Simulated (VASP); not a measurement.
# CuI in VASP: a series of runs, part 4 of 4

VASP 6.6.1. The steps go on from the part before.

## 6. Single point, r2SCAN (epitaxial 111 strain +0.5%)

POSCAR

```
CuI
1.0
   -0.0180721737      3.0090169160      3.0090169160
    3.0090169160     -0.0180721737      3.0090169160
    3.0090169160      3.0090169160     -0.0180721737
Cu I
1 1
Direct
   -0.0006676841     -0.0006676841     -0.0006676841
    0.2506676841      0.2506676841      0.2506676841
```

INCAR.step1

```
SYSTEM = CuI
  ALGO = Normal
  EDIFF = 1E-4
  ENCUT = 520
  GGA = PE
  ISMEAR = 0
  LASPH = .True.
  LCHARG = .False.
  LREAL = .False.
  LWAVE = .True.
  NBANDS = 16
  NELM = 80
  PREC = Accurate
  SIGMA = 0.01
```

INCAR.step2

```
SYSTEM = CuI
  ALGO = Normal
  EDIFF = 1E-7
  ENCUT = 520
  ISIF = 2
  ISMEAR = 0
  ISTART = 1
  LASPH = .True.
  LCHARG = .False.
  LMIXTAU = .True.
  LREAL = .False.
  LWAVE = .False.
  METAGGA = R2SCAN
  NBANDS = 16
  NELM = 80
  PREC = Accurate
  SIGMA = 0.01
```

KPOINTS

```
k-points
0
Gamma
  8 8 8
  0 0 0
```

Potentials or basis: VASP PAW PBE potentials, release 64 (Cu, I).

Run with:

```bash
cat potpaw_PBE.64/Cu/POTCAR potpaw_PBE.64/I/POTCAR > POTCAR
cp INCAR.step1 INCAR
mpirun -np 1 vasp_std > vasp.out
cp INCAR.step2 INCAR
mpirun -np 1 vasp_std > vasp.out
```

OUTCAR:

```text
SYSTEM = CuI
   EDIFF = 1E-7
   ENCUT = 520
   ISIF = 2
   ISMEAR = 0
   ISTART = 1
   LASPH = .True.
   LREAL = .False.
   METAGGA = R2SCAN
   NELM = 80
   PREC = Accurate

 ion  position               nearest neighbor table
   1  0.999  0.999  0.999-   2 2.61   2 2.61   2 2.61   2 2.61
   2  0.251  0.251  0.251-   1 2.61   1 2.61   1 2.61   1 2.61

  LATTYP: Found a trigonal (rhomboedric) cell.
 ALAT       =     4.2554309071
 COS(alpha) =     0.4939850844

  Lattice vectors:

 A1 = (  -0.0180721737,   3.0090169160,   3.0090169160)
 A2 = (   3.0090169160,  -0.0180721737,   3.0090169160)
 A3 = (   3.0090169160,   3.0090169160,  -0.0180721737)

Analysis of symmetry for initial positions (statically):
=====================================================================
 Subroutine PRICEL returns:
 Original cell was already a primitive cell.

 Routine SETGRP: Setting up the symmetry group for a
 trigonal (rhombohedral) supercell.

 Subroutine GETGRP returns: Found  6 space group operations
 (whereof  6 operations were pure point group operations)
 out of a pool of 12 trial point group operations.

The static configuration has the point symmetry C_3v.

Analysis of symmetry for dynamics (positions and initial velocities):
[... 160 lines left out ...]

 val. band max:        4.4109683184   @ k =   0.0000   0.0000   0.0000
 cond. band min:       6.0567160684   @ k =   0.0000   0.0000   0.0000
 fundamental gap:      1.6457477500
 Fermi energy:         4.4920402147

 k-point     1 :       0.0000    0.0000    0.0000
  band No.  band energies     occupation
      1     -10.1929      2.00000
      2       0.5314      2.00000
      3       0.5314      2.00000
      4       0.5678      2.00000
      5       2.5142      2.00000
      6       2.5142      2.00000
[... 433 lines left out ...]
      3       0.3712      2.00000
      4       0.5819      2.00000
      5       2.4711      2.00000
      6       2.5406      2.00000
[... 8 lines left out ...]
     15      14.5373      0.00000
     16      15.3224      0.00000

 [... further k-points ...]

------------------------ aborting loop because EDIFF is reached ----------------------------------------

  FORCE on cell =-STRESS in cart. coord.  units (eV):
  Direction    XX          YY          ZZ          XY          YZ          ZX
  --------------------------------------------------------------------------------------
  -------------------------------------------------------------------------------------
  Total       -0.1052393     -0.1052393     -0.1052393      0.0478806      0.0478806      0.0478806
  in kB       -3.0668285     -3.0668285     -3.0668285      1.3953129      1.3953129      1.3953129
  external PRESSURE =      -3.0668285 kB  Pullay stress =       0.0000000 kB

 VOLUME and BASIS-vectors are now :
 -----------------------------------------------------------------------------
  energy-cutoff  :      520.00
  volume of cell :       54.98
      direct lattice vectors                 reciprocal lattice vectors
    -0.018072174  3.009016916  3.009016916    -0.164677669  0.165672700  0.165672700
     3.009016916 -0.018072174  3.009016916     0.165672700 -0.164677669  0.165672700
     3.009016916  3.009016916 -0.018072174     0.165672700  0.165672700 -0.164677669

 POSITION                                       TOTAL-FORCE (eV/Angst)
 -----------------------------------------------------------------------------------
      5.99596      5.99596      5.99596         0.000174      0.000174      0.000174
      1.50400      1.50400      1.50400        -0.000174     -0.000174     -0.000174
 -----------------------------------------------------------------------------------
    total drift:                                0.000585      0.000585      0.000585

  FREE ENERGIE OF THE ION-ELECTRON SYSTEM (eV)
  ---------------------------------------------------
  free  energy   TOTEN  =       -35.7947623219 eV

  energy  without entropy=      -35.7947623219  energy(sigma->0) =      -35.79476232
```

OUTCAR.step1:

```text
SYSTEM = CuI
   EDIFF = 1E-4
   ENCUT = 520
   GGA = PE
   ISMEAR = 0
   LASPH = .True.
   LREAL = .False.
[... 677 lines left out ...]
      5.99596      5.99596      5.99596        -0.000362     -0.000362     -0.000362
      1.50400      1.50400      1.50400         0.000362      0.000362      0.000362
 -----------------------------------------------------------------------------------
    total drift:                                0.000258      0.000258      0.000258

  FREE ENERGIE OF THE ION-ELECTRON SYSTEM (eV)
  ---------------------------------------------------
  free  energy   TOTEN  =        -5.5585482066 eV

  energy  without entropy=       -5.5585482066  energy(sigma->0) =       -5.55854821
```

OSZICAR.step1:

```text
N       E                     dE             d eps       ncg     rms          rms(c)
DAV:   1     0.101173744373E+03    0.10117E+03   -0.78201E+03  2088   0.120E+03
DAV:   2     0.743987194940E+00   -0.10043E+03   -0.92109E+02  2200   0.225E+02
DAV:   3    -0.558253809399E+01   -0.63265E+01   -0.62545E+01  2816   0.633E+01
DAV:   4    -0.578005117701E+01   -0.19751E+00   -0.19745E+00  2760   0.996E+00
DAV:   5    -0.578393505086E+01   -0.38839E-02   -0.38838E-02  2992   0.138E+00    0.537E+00
DAV:   6    -0.570723755170E+01    0.76697E-01   -0.27306E+00  2144   0.446E+01    0.347E+00
DAV:   7    -0.555950054765E+01    0.14774E+00   -0.65549E-01  2176   0.268E+01    0.172E+00
DAV:   8    -0.556067934563E+01   -0.11788E-02   -0.34217E-02  3328   0.260E+00    0.441E-01
DAV:   9    -0.555835868117E+01    0.23207E-02   -0.91593E-03  2544   0.282E+00    0.122E-01
DAV:  10    -0.555853902000E+01   -0.18034E-03   -0.56080E-04  2576   0.207E-01    0.435E-02
DAV:  11    -0.555854820655E+01   -0.91865E-05   -0.19804E-04  2384   0.398E-01
   1 F= -.55585482E+01 E0= -.55585482E+01  d E =-.147059E-55
```

Wall time 3.6 min (1 thread of Intel Xeon 8259CL, shared host); peak memory 0.22 GiB.

What came out:

```
Free energy            : -35.7948 eV
Pressure               : -0.3 GPa
Band gap on the k mesh : 1.65 eV
```

Stress tensor (GPa, compression positive):
```
-0.31  0.14  0.14
 0.14 -0.31  0.14
 0.14  0.14 -0.31
```

Caveat: the cell differs from its parent crystal (epitaxial 111 strain +0.5%); the PAW data sets were made with another functional, which shifts forces and pressure a little; spin-orbit coupling is left out, which moves the levels of the heavy elements.

## 7. Single point, r2SCAN (shear xy strain +3.0%)

POSCAR

```
CuI
1.0
    0.0451804342      3.0120289450      3.0120289450
    3.0120289450      0.0451804342      3.0120289450
    3.0572093791      3.0572093791     -0.0000000001
Cu I
1 1
Direct
    0.0034247061      0.0034247061     -0.0034247061
    0.2465752939      0.2465752939      0.2534247061
```

INCAR.step1

```
SYSTEM = CuI
PREC = Accurate ; ENCUT = 520
ISMEAR = 0 ; SIGMA = 0.01
LREAL = .False. ; LASPH = .True.
NELM = 80 ; NBANDS = 16
GGA = PE ; ALGO = Normal
EDIFF = 1E-4 ; LWAVE = .True.
LCHARG = .False.
```

INCAR.step2

```
SYSTEM = CuI
PREC = Accurate ; ENCUT = 520
EDIFF = 1E-6 ; ISMEAR = 0
SIGMA = 0.01 ; LREAL = .False.
LASPH = .True. ; NELM = 80
ALGO = Normal ; ISIF = 2
LWAVE = .False. ; LCHARG = .False.
METAGGA = R2SCAN ; LMIXTAU = .True.
NBANDS = 16 ; ISTART = 1
```

KPOINTS

```
regular mesh
0
Gamma
  8 8 8
  0 0 0
```

Run with:

```bash
cat potpaw_PBE.64/Cu/POTCAR potpaw_PBE.64/I/POTCAR > POTCAR
cp INCAR.step1 INCAR
mpirun -np 1 vasp_std > vasp.out
cp INCAR.step2 INCAR
mpirun -np 1 vasp_std > vasp.out
```

Run time: 4.3 min. Hardware: 1 thread of Intel Xeon 8259CL, shared host; peak memory 0.25 GiB.

Results (log left out):

```
Free energy            : -35.7919 eV
Pressure               : -0.1 GPa
Band gap on the k mesh : 1.65 eV
```

Stress tensor (GPa, compression positive):
```
-0.07 -0.70  0.00
-0.70 -0.07  0.00
 0.00  0.00 -0.08
```

Levels at points of the mesh, in eV from the valence-band top:
```
           k point  band 6  band 7  band 8  band 9  band 10  band 11  band 12  band 13
(0.00, 0.00, 0.00)   -1.93   -0.04   -0.02    0.00     1.64     5.04     5.22     5.38
(0.50, 0.00, 0.00)   -1.89   -1.85   -0.81   -0.73     2.44     5.62     5.66     7.70
(0.50, 0.50, 0.00)   -1.85   -1.84   -1.61   -1.55     2.77     3.28     9.92    10.47
(0.00, 0.00, 0.50)   -1.90   -1.88   -0.80   -0.71     2.65     5.77     5.82     7.76
(0.50, 0.00, 0.50)   -1.85   -1.84   -1.58   -1.58     2.88     3.15     9.81    10.45
```

Caveat: the cell differs from its parent crystal (shear xy strain +3.0%); the PAW data sets were made with another functional, which shifts forces and pressure a little; spin-orbit coupling is left out, which moves the levels of the heavy elements.

## 8. Summary

| level | cell | smearing | gap on the mesh (eV) | pressure (GPa) |
| --- | --- | --- | --- | --- |
| PBE | a = 4.260, b = 4.346, c = 4.346 Å, angles 58.7, 60.7, 60.7°, 2 atoms, uniaxial x strain +4.0% | fermi-dirac 0.02 eV | 1.07 | -0.5 |
| PBE | a = 4.255 Å, angles 60.4°, 2 atoms, epitaxial 111 strain +0.5% | fermi-dirac 0.02 eV | 1.17 | 0.9 |
| PBE | a = 4.260, b = 4.260, c = 4.324 Å, angles 59.5, 59.5, 59.0°, 2 atoms, shear xy strain +3.0% | fermi-dirac 0.02 eV | 1.17 | 1.1 |
| r2SCAN | a = 4.260, b = 4.346, c = 4.346 Å, angles 58.7, 60.7, 60.7°, 2 atoms, uniaxial x strain +4.0% | gaussian 0.01 eV | 1.53 | -1.6 |
| r2SCAN | a = 4.255 Å, angles 60.4°, 2 atoms, epitaxial 111 strain +0.5% | gaussian 0.01 eV | 1.65 | -0.3 |
| r2SCAN | a = 4.260, b = 4.260, c = 4.324 Å, angles 59.5, 59.5, 59.0°, 2 atoms, shear xy strain +3.0% | gaussian 0.01 eV | 1.65 | -0.1 |

Alike in all rows: task single point; potentials or basis VASP PAW PBE potentials, release 64 (Cu, I); no spin polarisation; k mesh 8 × 8 × 8; cutoff (eV) 520.

Caveats: spin-orbit coupling is left out, which moves the levels of the heavy elements; the PAW data sets were made with another functional, which shifts forces and pressure a little (at least some runs).

Absolute energies hang on the potentials; compare differences alone.
